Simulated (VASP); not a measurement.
# Si6H4C in VASP: single point with PBE

Aim: the single point of Si6H4C with PBE.

Everything below comes from runs of VASP 6.6.1. Logs are shortened: lines on timing, memory, paths and dates and some standing lists are left out, and cuts for length are marked.

## Step 1: The cell of the first run

The cell holds a slab with vacuum, 22 atoms: a = 7.681 Å, b = 3.840 Å, c = 22.809 Å, α = 90.00°, β = 90.00°, γ = 90.00°.

## Step 2: Single point, PBE

Input file INCAR:

```
SYSTEM = Si6H4C
PREC = Accurate
ENCUT = 520
EDIFF = 1E-6
ISMEAR = 0
SIGMA = 0.01
LREAL = .False.
LASPH = .True.
NELM = 120
ALGO = Normal
ISIF = 2
LWAVE = .False.
LCHARG = .False.
LDIPOL = .True.
IDIPOL = 3
DIPOL = 0.5 0.5 0.548
GGA = PE
NBANDS = 49
GGA_COMPAT = .False.
NELMDL = -8
```

Input file KPOINTS:

```
regular mesh
0
Gamma
  2 4 1
  0 0 0
```

Input file POSCAR:

```
Si6H4C
1.0
    7.6805940000      0.0000000000      0.0000000000
    0.0000000000      3.8402970000      0.0000000000
    0.0000000000      0.0000000000     22.8087500000
Si H C
12 8 2
Direct
    0.0962866048      0.0012526880      0.6594008455
    0.4037133952     -0.0012526880      0.6594008455
    0.0078213260      0.5001819363      0.6089495542
    0.4921786740      0.4998180637      0.6089495542
    0.2500000000      0.5000000000      0.5447990000
    0.7500000000      0.5000000000      0.5524070000
    0.2500000000      0.0000000000      0.4859380000
    0.7500000000      0.0000000000      0.4909530000
   -0.0029030000     -0.0001130000      0.4283300000
    0.5029030000      0.0001130000      0.4283300000
    0.0000000000      0.5000000000      0.3691570000
    0.5000000000      0.5000000000      0.3691570000
   -0.1510300000      0.5000000000      0.3288210000
    0.1510300000      0.5000000000      0.3288210000
    0.3489700000      0.5000000000      0.3288210000
    0.6510300000      0.5000000000      0.3288210000
    0.1157584200      0.2907624077      0.7583677443
    0.0790154524     -0.1561037789      0.7711802303
    0.4209845476      0.1561037789      0.7711802303
    0.3842415800     -0.2907624077      0.7583677443
    0.1494991479      0.0283399076      0.7430667240
    0.3505008521     -0.0283399076      0.7430667240
```

Potentials or basis: VASP PAW PBE potentials, release 64 (Si, H, C).

Run with:

```console
> cat potpaw_PBE.64/Si/POTCAR potpaw_PBE.64/H/POTCAR potpaw_PBE.64/C/POTCAR > POTCAR
> mpirun -np 1 vasp_std > vasp.out
```

OUTCAR:

```text
SYSTEM = Si6H4C
   PREC = Accurate
   ENCUT = 520
   EDIFF = 1E-6
   ISMEAR = 0
   LREAL = .False.
   LASPH = .True.
   NELM = 120
   ISIF = 2
   GGA = PE
   NELMDL = -8

 ion  position               nearest neighbor table
   1  0.096  0.001  0.659-  21 1.95   3 2.34   3 2.34   2 2.36
   2  0.404  0.999  0.659-  22 1.95   4 2.34   4 2.34   1 2.36
   3  0.008  0.500  0.609-   1 2.34   1 2.34   6 2.36   5 2.37
   4  0.492  0.500  0.609-   2 2.34   2 2.34   6 2.36   5 2.37
   5  0.250  0.500  0.545-   7 2.34   7 2.34   3 2.37   4 2.37
   6  0.750  0.500  0.552-   3 2.36   4 2.36   8 2.38   8 2.38
   7  0.250  0.000  0.486-   5 2.34   5 2.34  10 2.35   9 2.35
   8  0.750  0.000  0.491-   9 2.38  10 2.38   6 2.38   6 2.38
   9  0.997  1.000  0.428-   7 2.35  11 2.35  11 2.35   8 2.38
  10  0.503  0.000  0.428-   7 2.35  12 2.35  12 2.35   8 2.38
  11  0.000  0.500  0.369-  13 1.48  14 1.48   9 2.35   9 2.35
  12  0.500  0.500  0.369-  15 1.48  16 1.48  10 2.35  10 2.35
  13  0.849  0.500  0.329-  11 1.48
  14  0.151  0.500  0.329-  11 1.48
  15  0.349  0.500  0.329-  12 1.48
  16  0.651  0.500  0.329-  12 1.48
  17  0.116  0.291  0.758-  21 1.10
  18  0.079  0.844  0.771-  21 1.10
  19  0.421  0.156  0.771-  22 1.10
  20  0.384  0.709  0.758-  22 1.10
  21  0.149  0.028  0.743-  17 1.10  18 1.10  22 1.56   1 1.95
  22  0.351  0.972  0.743-  20 1.10  19 1.10  21 1.56   2 1.95

  LATTYP: Found a simple orthorhombic cell.
 ALAT       =     3.8402970000
 B/A-ratio  =     2.0000000000
 C/A-ratio  =     5.9393192766

  Lattice vectors:

 A1 = (   0.0000000000,  -3.8402970000,   0.0000000000)
 A2 = (   7.6805940000,   0.0000000000,   0.0000000000)
 A3 = (   0.0000000000,   0.0000000000,  22.8087500000)

Analysis of symmetry for initial positions (statically):
=====================================================================
 Subroutine PRICEL returns:
 Original cell was already a primitive cell.

 Routine SETGRP: Setting up the symmetry group for a
 simple orthorhombic supercell.

 Subroutine GETGRP returns: Found  2 space group operations
 (whereof  1 operations were pure point group operations)
 out of a pool of  8 trial point group operations.

The static configuration has the point symmetry C_1 .
 The point group associated with its full space group is C_2 .

Analysis of symmetry for dynamics (positions and initial velocities):
=====================================================================
 Subroutine PRICEL returns:
 Original cell was already a primitive cell.

 Routine SETGRP: Setting up the symmetry group for a
 simple orthorhombic supercell.

 Subroutine GETGRP returns: Found  2 space group operations
 (whereof  1 operations were pure point group operations)
 out of a pool of  8 trial point group operations.

The dynamic configuration has the point symmetry C_1 .
 The point group associated with its full space group is C_2 .

 Subroutine INISYM returns: Found  2 space group operations
 (whereof  1 operations are pure point group operations),
 and found     1 'primitive' translations

----------------------------------------------------------------------------------------

                                     Primitive cell

  volume of cell :     672.7615

  direct lattice vectors                    reciprocal lattice vectors
     7.680594000  0.000000000  0.000000000     0.130198263  0.000000000  0.000000000
     0.000000000  3.840297000  0.000000000     0.000000000  0.260396527  0.000000000
     0.000000000  0.000000000 22.808750000     0.000000000  0.000000000  0.043842823

  length of vectors
     7.680594000  3.840297000 22.808750000     0.130198263  0.260396527  0.043842823

  position of ions in fractional coordinates (direct lattice)
     0.096286605  0.001252688  0.659400846
     0.403713395  0.998747312  0.659400846
     0.007821326  0.500181936  0.608949554
     0.492178674  0.499818064  0.608949554
     0.250000000  0.500000000  0.544799000
     0.750000000  0.500000000  0.552407000
[... 14 lines left out ...]
     0.149499148  0.028339908  0.743066724
     0.350500852  0.971660092  0.743066724

  ion indices of the primitive-cell ions
   primitive index   ion index
                 1           1
                 2           2
                 3           3
                 4           4
                 5           5
                 6           6
[... 14 lines left out ...]
                21          21
                22          22

----------------------------------------------------------------------------------------

 KPOINTS: regular mesh

Automatic generation of k-mesh.
 Grid dimensions read from file:
 generate k-points for:    2    4    1

 Generating k-lattice:

  Cartesian coordinates                     Fractional coordinates (reciprocal lattice)
     0.065099132  0.000000000  0.000000000     0.500000000  0.000000000  0.000000000
     0.000000000  0.065099132  0.000000000     0.000000000  0.250000000  0.000000000
     0.000000000  0.000000000  0.043842823     0.000000000  0.000000000  1.000000000

  Length of vectors
     0.065099132  0.065099132  0.043842823

  Shift w.r.t. Gamma in fractional coordinates (k-lattice)
     0.000000000  0.000000000  0.000000000

 Subroutine IBZKPT returns following result:
 ===========================================

 Found      6 irreducible k-points:

 Following reciprocal coordinates:
            Coordinates               Weight
  0.000000  0.000000  0.000000      1.000000
  0.500000  0.000000  0.000000      1.000000
  0.000000  0.250000  0.000000      2.000000
  0.500000  0.250000  0.000000      2.000000
  0.000000  0.500000  0.000000      1.000000
  0.500000  0.500000  0.000000      1.000000
   k-points           NKPTS =      6   k-points in BZ     NKDIM =      6   number of bands    NBANDS=     49
   number of dos      NEDOS =    301   number of ions     NIONS =     22
   total plane-waves  NPLWV = 324000
   dimension x,y,z NGX =    60 NGY =   30 NGZ =  180
   dimension x,y,z NGXF=   120 NGYF=   60 NGZF=  360
   ions per type =              12   8   2
   NGX,Y,Z   is equivalent  to a cutoff of  12.99, 12.99, 13.12 a.u.
   NGXF,Y,Z  is equivalent  to a cutoff of  25.97, 25.97, 26.24 a.u.
 SYSTEM =  Si6H4C
   PREC   = accura    normal or accurate (medium, high low for compatibility)
   ISTART =      0    job   : 0-new  1-cont  2-samecut
   ICHARG =      2    charge: 1-file 2-atom 10-const
   ISPIN  =      1    spin polarized calculation?
   LNONCOLLINEAR =      F non collinear calculations
   LSORBIT =      F    spin-orbit coupling
   LASPH  =      T    aspherical Exc in radial PAW
   ENCUT  =  520.0 eV  38.22 Ry    6.18 a.u.  14.28  7.14 42.41*2*pi/ulx,y,z
   NELM   =    120;   NELMIN=  2; NELMDL= -8     # of ELM steps
   EDIFF  = 0.1E-05   stopping-criterion for ELM
   LREAL  =      F    real-space projection
   EDIFFG = 0.1E-04   stopping-criterion for IOM
   NSW    =      0    number of steps for IOM
   IBRION =     -1    ionic relax: 0-MD 1-quasi-New 2-CG
   NFREE  =      0    steps in history (QN), initial steepest desc. (CG)
   ISIF   =      2    stress and relaxation
   ISYM   =      2    0-nonsym 1-usesym 2-fastsym
   POTIM  = 0.5000    time-step for ionic-motion
   TEBEG  =    0.0;   TEEND  =   0.0 temperature during run
   PSTRESS=    0.0 pullay stress
   NELECT =      64.0000    total number of electrons
   NUPDOWN=      -1.0000    fix difference up-down
   EMIN   =  10.00;   EMAX   =-10.00  energy-range for DOS
   EFERMI =   0.00;   METHOD = LEGACY
   ISMEAR =     0;   SIGMA  =   0.01  broadening in eV -4-tet -1-fermi 0-gaus
   EFERMI_NEDOS =   21; number of points for ismear=-14 and -15
   IALGO  =     38    algorithm
   IMIX   =      4    mixing-type and parameters
     AMIX     =   0.40;   BMIX     =  1.00
     AMIX_MAG =   1.60;   BMIX_MAG =  1.00
  volume/ion in A,a.u.               =      30.58       206.36
  Fermi-wavevector in a.u.,A,eV,Ry     =   0.747334  1.412256  7.598954  0.558507
  Thomas-Fermi vector in A             =   1.843364
   LORBIT       =      0    0 simple, 1 ext, 2 COOP (PROOUT), +10 PAW based schemes
   GGA     = PE    functional components
   LHFCALC =     F    Hartree Fock is set to
   AEXX    =    0.0000 exact exchange contribution
   IVDW    =     0    specifies the selected vdW correction
   LEPSILON=     F    determine dielectric tensor
   LRPA    =     F    only Hartree local field effects (RPA)
 non-spin polarized calculation
 Gauss-broadening in eV      SIGMA  =   0.01
  energy-cutoff  :      520.00
  volume of cell :      672.76
 maximum number of plane-waves:     18160
 NGX is ok and might be reduce to    60
   NGX = 29   NGY = 15   NGZ = 85

 dipolmoment           0.000000      0.000000      0.004762 electrons x Angstroem

 number of electron      64.0000000 magnetization

 dipolmoment           0.000000      0.000000     -0.144077 electrons x Angstroem

 Free energy of the ion-electron system (eV)
  ---------------------------------------------------
  ext. energy  EPLUGINS =         0.00000000
  ---------------------------------------------------
  free energy    TOTEN  =      -108.86479103 eV

  energy without entropy =     -108.86479103  energy(sigma->0) =     -108.86479103

 E-fermi :  -0.5732     XC(G=0):  -4.6809

 val. band max:       -0.6350522175   @ k =   0.5000   0.0000   0.0000
 cond. band min:       0.6598194210   @ k =   0.0000   0.0000   0.0000
 fundamental gap:      1.2948716385
 Fermi energy:        -0.5732264036

 k-point     1 :       0.0000    0.0000    0.0000
  band No.  band energies     occupation
      1     -15.1723      2.00000
      2     -11.8018      2.00000
      3     -11.5060      2.00000
      4     -10.9653      2.00000
      5      -9.9510      2.00000
      6      -9.8741      2.00000
[... 36 lines left out ...]
     43       2.9304      0.00000
     44       2.9728      0.00000

 k-point     2 :       0.5000    0.0000    0.0000
  band No.  band energies     occupation
      1     -15.1713      2.00000
      2     -11.5390      2.00000
      3     -11.4346      2.00000
      4     -11.1021      2.00000
      5     -10.6393      2.00000
      6     -10.1597      2.00000
[... 36 lines left out ...]
     43       3.3031      0.00000
     44       3.5149      0.00000

 k-point     3 :       0.0000    0.2500    0.0000
  band No.  band energies     occupation
      1     -15.0344      2.00000
      2     -11.3388      2.00000
      3     -11.2732      2.00000
      4     -10.4857      2.00000
      5      -9.4424      2.00000
      6      -9.3435      2.00000
[... 36 lines left out ...]
     43       3.6834      0.00000
     44       3.9298      0.00000

 k-point     4 :       0.5000    0.2500    0.0000
  band No.  band energies     occupation
      1     -15.0337      2.00000
      2     -11.3498      2.00000
      3     -10.9016      2.00000
      4     -10.6002      2.00000
      5     -10.1475      2.00000
      6      -9.7102      2.00000
[... 36 lines left out ...]
     43       3.9528      0.00000
     44       3.9951      0.00000

 k-point     5 :       0.0000    0.5000    0.0000
  band No.  band energies     occupation
      1     -14.8837      2.00000
      2     -11.1537      2.00000
      3      -9.9737      2.00000
      4      -9.8601      2.00000
      5      -9.2294      2.00000
      6      -9.0910      2.00000
[... 36 lines left out ...]
     43       3.4995      0.00000
     44       3.6827      0.00000

 k-point     6 :       0.5000    0.5000    0.0000
  band No.  band energies     occupation
      1     -14.8833      2.00000
      2     -11.1563      2.00000
      3      -9.5497      2.00000
      4      -9.3716      2.00000
      5      -9.2962      2.00000
      6      -9.2827      2.00000
[... 36 lines left out ...]
     43       3.9104      0.00000
     44       4.4069      0.00000
 [bands above 44 left out]

------------------------ aborting loop because EDIFF is reached ----------------------------------------

 vacuum level on the upper side and lower side of the slab       (xc-potential included)        -0.495         0.363

  FORCE on cell =-STRESS in cart. coord.  units (eV):
  Direction    XX          YY          ZZ          XY          YZ          ZX
  --------------------------------------------------------------------------------------
  -------------------------------------------------------------------------------------
  Total        8.5402447      5.2321305     -0.5708967     -0.1037818      0.0000000      0.0000000
  in kB       20.3385408     12.4602870     -1.3595869     -0.2471557      0.0000000      0.0000000
  external PRESSURE =      10.4797470 kB  Pullay stress =       0.0000000 kB

 VOLUME and BASIS-vectors are now :
 -----------------------------------------------------------------------------
  energy-cutoff  :      520.00
  volume of cell :      672.76
      direct lattice vectors                 reciprocal lattice vectors
     7.680594000  0.000000000  0.000000000     0.130198263  0.000000000  0.000000000
     0.000000000  3.840297000  0.000000000     0.000000000  0.260396527  0.000000000
     0.000000000  0.000000000 22.808750000     0.000000000  0.000000000  0.043842823

 POSITION                                       TOTAL-FORCE (eV/Angst)
 -----------------------------------------------------------------------------------
      0.73954      0.00481     15.04011        -0.005852      0.001976     -0.002922
      3.10076      3.83549     15.04011         0.005852     -0.001976     -0.002922
      0.06007      1.92085     13.88938         0.002569     -0.002564     -0.000625
      3.78022      1.91945     13.88938        -0.002569      0.002564     -0.000625
      1.92015      1.92015     12.42618         0.000000      0.000000     -0.056080
      5.76045      1.92015     12.59971         0.000000      0.000000     -0.047997
[... 14 lines left out ...]
      1.14824      0.10883     16.94842        -0.015209     -0.005146     -0.016347
      2.69205      3.73146     16.94842         0.015209      0.005146     -0.016347
 -----------------------------------------------------------------------------------
    total drift:                               -0.000000      0.000000      0.000000

  FREE ENERGIE OF THE ION-ELECTRON SYSTEM (eV)
  ---------------------------------------------------
  free  energy   TOTEN  =      -108.8647910309 eV

  energy  without entropy=     -108.8647910309  energy(sigma->0) =     -108.86479103

 vacuum level on the upper side and lower side of the slab         3.493         4.370
```

Wall time 13 min (1 thread of Intel Xeon 8259CL, shared host); peak memory 0.74 GiB.

What came out:

```
Free energy            : -108.8648 eV
Largest force          : 0.197 eV/Å
Band gap on the k mesh : 1.29 eV (least direct gap 1.37 eV)
```

Forces in eV/Å, atoms in the order of the input:
```
Si  -0.006  0.002 -0.003
Si   0.006 -0.002 -0.003
Si   0.003 -0.003 -0.001
Si  -0.003  0.003 -0.001
Si   0.000  0.000 -0.056
Si   0.000  0.000 -0.048
Si   0.000  0.000  0.005
Si   0.000  0.000 -0.004
Si   0.009  0.000  0.012
Si  -0.009  0.000  0.012
Si  -0.195 -0.004  0.030
Si   0.195  0.004  0.030
H    0.147 -0.001 -0.022
H   -0.126 -0.001  0.035
H    0.126  0.001  0.035
H   -0.147  0.001 -0.022
H   -0.007  0.023  0.003
H   -0.012 -0.013  0.014
H    0.012  0.013  0.014
H    0.007 -0.023  0.003
C   -0.015 -0.005 -0.016
C    0.015  0.005 -0.016
```

Levels at points of the mesh, in eV from the valence-band top:
| k point | band 28 | band 29 | band 30 | band 31 | band 32 | band 33 | band 34 | band 35 | band 36 | band 37 |
| --- | --- | --- | --- | --- | --- | --- | --- | --- | --- | --- |
| (0.00, 0.00, 0.00) | -0.72 | -0.60 | -0.45 | -0.33 | -0.08 | 1.29 | 1.58 | 2.30 | 2.42 | 2.79 |
| (0.50, 0.00, 0.00) | -0.95 | -0.73 | -0.27 | -0.08 | 0.00 | 1.68 | 1.96 | 2.29 | 2.40 | 2.80 |
| (0.00, 0.50, 0.00) | -1.61 | -1.33 | -1.17 | -0.71 | -0.69 | 1.39 | 2.17 | 2.23 | 2.42 | 2.50 |
| (0.50, 0.50, 0.00) | -1.88 | -1.83 | -1.64 | -1.50 | -1.08 | 1.93 | 2.13 | 2.32 | 2.53 | 2.74 |
